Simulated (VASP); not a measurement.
# MnS (Fm-3m) in VASP: notebook, part 2 of 2

VASP 6.6.1. Earlier steps stand in the parts before.

### 5 Single point, PBE+U, collinear spin, antiferromagnetic start

This run uses another cell than the first one, of 18.70 Å³/atom.

File INCAR:

```
SYSTEM = MnS
PREC     = Accurate       ! precision mode
ENCUT    = 520            ! plane-wave cutoff, eV
EDIFF    = 1E-6           ! SCF threshold, eV
ISMEAR   = 0              ! smearing method
SIGMA    = 0.05           ! smearing width, eV
LREAL    = .FALSE.        ! projectors in reciprocal space
LASPH    = .TRUE.         ! aspherical terms in the spheres
NELM     = 150            ! most SCF steps
ALGO     = Normal         ! electronic algorithm
ISIF     = 2              ! what is computed and relaxed
LWAVE    = .FALSE.        ! write WAVECAR
LCHARG   = .TRUE.         ! write CHGCAR
ISPIN    = 2              ! spin polarisation
MAGMOM   = 5 -5 0 0       ! initial moments
LORBIT   = 11             ! projections on sites
LMAXMIX  = 4              ! l up to which the mixer works
LDAU     = .TRUE.         ! DFT+U
LDAUTYPE = 2            
LDAUL    = 2 -1           ! shell
LDAUU    = 3.9 0          ! U, eV
LDAUJ    = 0 0          
LDAUPRINT= 1            
GGA      = PE             ! functional
LELF     = .TRUE.         ! ELF
LVHAR    = .TRUE.       
NBANDS   = 31             ! bands
```

File KPOINTS:

```
regular mesh
0
G
  4 4 3
  0 0 0
```

File POSCAR:

```
MnS
1.0
    0.0000000000      2.6543122982     -2.6543122982
    0.0000000000      2.6543122982      2.6543122982
    5.3086245964      0.0000000000      0.0000000000
Mn S
2 2
Direct
    0.0000000000      0.0000000000      0.0000000000
    0.5000000000      0.5000000000      0.5000000000
    0.0000000000      1.0000000000      0.5000000000
    0.5000000000      1.5000000000      1.0000000000
```

Potentials or basis: VASP PAW PBE potentials, release 64 (Mn_pv, S).

On the command line:

```sh
> cat potpaw_PBE.64/Mn_pv/POTCAR potpaw_PBE.64/S/POTCAR > POTCAR
> mpirun -np 1 vasp_std > vasp.out
```

OUTCAR:

```text
SYSTEM = MnS
   PREC = Accurate
   ENCUT = 520
   EDIFF = 1E-6
   ISMEAR = 0
   LREAL = .FALSE.
   LASPH = .TRUE.
   NELM = 150
   ISIF = 2
   ISPIN = 2
   LORBIT = 11
   GGA = PE

 ion  position               nearest neighbor table
   1  0.000  0.000  0.000-   3 2.65   4 2.65   3 2.65   4 2.65   4 2.65   4 2.65
   2  0.500  0.500  0.500-   3 2.65   4 2.65   4 2.65   3 2.65   3 2.65   3 2.65
   3  0.000  0.000  0.500-   1 2.65   2 2.65   1 2.65   2 2.65   2 2.65   2 2.65
   4  0.500  0.500  0.000-   1 2.65   2 2.65   2 2.65   1 2.65   1 2.65   1 2.65

  LATTYP: Found a simple tetragonal cell.
 ALAT       =     3.7537644509
 C/A-ratio  =     1.4142135624

  Lattice vectors:

 A1 = (   0.0000000000,   2.6543122982,  -2.6543122982)
 A2 = (   0.0000000000,   2.6543122982,   2.6543122982)
[... 1125 lines left out ...]
     5.308624596  0.000000000  0.000000000     0.188372710  0.000000000  0.000000000

 POSITION                                       TOTAL-FORCE (eV/Angst)
 -----------------------------------------------------------------------------------
      0.00000      0.00000      0.00000         0.000000     -0.000000     -0.000000
      2.65431      2.65431      0.00000        -0.000000     -0.000000      0.000000
      2.65431      0.00000      0.00000         0.000000      0.000000      0.000000
      0.00000      2.65431      0.00000         0.000000      0.000000     -0.000000
 -----------------------------------------------------------------------------------
    total drift:                                0.000000      0.000000      0.000000

  FREE ENERGIE OF THE ION-ELECTRON SYSTEM (eV)
  ---------------------------------------------------
  free  energy   TOTEN  =       -25.9763979320 eV

  energy  without entropy=      -25.9763979320  energy(sigma->0) =      -25.97639793

 total charge

# of ion       s       p       d       tot
------------------------------------------
    1        0.208   6.153   4.876  11.236
    2        0.208   6.153   4.876  11.236
    3        1.320   2.442   0.000   3.762
    4        1.320   2.442   0.000   3.762
--------------------------------------------------
tot          3.055  17.190   9.752  29.997

 magnetization (x)

# of ion       s       p       d       tot
------------------------------------------
    1        0.040   0.033   4.514   4.588
    2       -0.040  -0.033  -4.514  -4.588
    3       -0.006  -0.021   0.000  -0.027
    4        0.006   0.021   0.000   0.027
--------------------------------------------------
tot          0.000   0.000  -0.000  -0.000
```

stdout:

```text
POSCAR found type information on POSCAR MnS
 POSCAR found :  2 types and       4 ions
 scaLAPACK will be used
 LDA part: xc-table for (Slater+PW92), standard interpolation
 POSCAR, INCAR and KPOINTS ok, starting setup
 FFT: planning ... GRIDC
 FFT: planning ... GRID_SOFT
 FFT: planning ... GRID
 WAVECAR not read
 entering main loop
```

Run time: 24 s. Hardware: 1 thread of Intel Xeon 6975P-C (Granite Rapids), shared host; peak memory 0.21 GiB.

What came out:

- Free energy: -25.9764 eV
- Pressure: -1.0 GPa
- Band gap on the k mesh: 1.14 eV
- Net moment: 0.00 μB per cell
- Site moments: Mn +4.59, -4.59; S -0.03, +0.03 μB
- Valence electrons inside the program's atomic spheres: Mn 11.24; S 3.76

Levels at points of the mesh, in eV from the valence-band top:
Spin up:
| k point | band 16 | band 17 | band 18 | band 19 | band 20 | band 21 | band 22 | band 23 |
| --- | --- | --- | --- | --- | --- | --- | --- | --- |
| (0.00, 0.00, 0.00) | -2.54 | -1.04 | -1.04 | -1.04 | 1.46 | 1.59 | 2.58 | 2.82 |
| (0.50, 0.00, 0.00) | -3.14 | -2.29 | -2.24 | 0.00 | 2.95 | 3.17 | 3.35 | 3.52 |
| (0.50, 0.50, 0.00) | -2.58 | -2.53 | -2.53 | -2.49 | 1.14 | 2.10 | 2.10 | 2.66 |
Spin down:
```tsv
k point	band 16	band 17	band 18	band 19	band 20	band 21	band 22	band 23
(0.00, 0.00, 0.00)	-2.54	-1.04	-1.04	-1.04	1.46	1.59	2.58	2.82
(0.50, 0.00, 0.00)	-3.14	-2.29	-2.24	0.00	2.95	3.17	3.35	3.52
(0.50, 0.50, 0.00)	-2.58	-2.53	-2.53	-2.49	1.14	2.10	2.10	2.66
```

Eigenvalues of the final occupation matrices:
```
    site  spin  trace               eigenvalues
site 1 d     1   4.71  0.93 0.93 0.93 0.95 0.95
site 1 d     2   0.18  0.01 0.01 0.01 0.07 0.07
site 2 d     1   0.18  0.01 0.01 0.01 0.07 0.07
site 2 d     2   4.71  0.93 0.93 0.93 0.95 0.95
```

Caveat: the antiferromagnetic order is the one typed at the start, and another may lie lower. The state reached can hang on the start; a lower one may exist.

### 6 Overview

| task | spin | cell | k mesh | gap on the mesh (eV) | pressure (GPa) | moment (μB) |
| --- | --- | --- | --- | --- | --- | --- |
| relaxation of the atoms | collinear, antiferromagnetic start | atoms relaxed from a = 6.380 Å, angles 33.6°, 4 atoms, atomic positions A | 8 × 8 × 8 | 2.24 | 2.6 | 0.00 |
| single point | collinear, ferromagnetic start | a = 3.683 Å, angles 60.0°, 2 atoms, atomic positions B | 5 × 5 × 5 | 0.72 | 4.3 | 5.00 |
| single point | collinear, ferromagnetic start | a = 3.754 Å, angles 60.0°, 2 atoms, atomic positions B | 8 × 8 × 8 | 0.89 | -0.6 | 5.00 |
| single point | collinear, antiferromagnetic start | a = 3.754, b = 3.754, c = 5.309 Å, 4 atoms, atomic positions C | 4 × 4 × 3 | 1.14 | -1.0 | 0.00 |

Alike in all rows: level PBE+U; potentials or basis VASP PAW PBE potentials, release 64 (Mn_pv, S); Mn d U = 3.9 eV; cutoff (eV) 520; smearing gaussian 0.05 eV.

Caveats: the antiferromagnetic order is the one typed at the start, and another may lie lower (at least some runs); a cell with one magnetic atom can't hold antiferromagnetic order, which such compounds often take (at least some runs); the relaxation stopped at its first step, so nothing moved (at least some runs); the cell stands under pressure (at least some runs); an odd mesh through Γ misses points on the zone boundary, where band edges can lie (at least some runs).

Absolute energies hang on the potentials; compare differences alone.
